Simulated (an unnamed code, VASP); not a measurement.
W: VASP beside the unnamed code

```
W
1.0
     4.70254    0.00000    0.00000
    -2.35127    4.07252    0.00000
     0.00000    0.00000    2.58994
W
3
Cartesian
  0.0000 0.0000 0.0000
  0.0000 2.7150 1.2950
  2.3513 1.3575 1.2950
```

Alike in both runs: task relaxation of cell and atoms; functional PBE; k mesh 12 × 12 × 18; occupations gaussian, width 0.1 eV; no spin polarisation.

|  | VASP | unnamed code |
| --- | --- | --- |
| version | VASP 6.6.1 | unnamed code |
| potentials or method | VASP PAW PBE potentials, release 64 (W_sv) | scalar-relativistic, plane waves, PAW |
| plane-wave cutoff (eV) | 600 | 420 |
| valence electrons in the cell | 42 | 42 |

|  | VASP | unnamed code | unnamed code less VASP |
| --- | --- | --- | --- |
| gap on the k mesh at the Fermi level, each at its own relaxed structure (eV) | none | none | - |
| relaxed volume (Å³/atom) | 16.58 | 16.55 | -0.037 |
| relaxed length of the cell vector where the two differ most in proportion (Å) | 2.608 | 2.604 | -0.0037 |

A gap of «none» marks a metal or a gap that the smearing closes.

Neither program's run includes spin-orbit coupling.
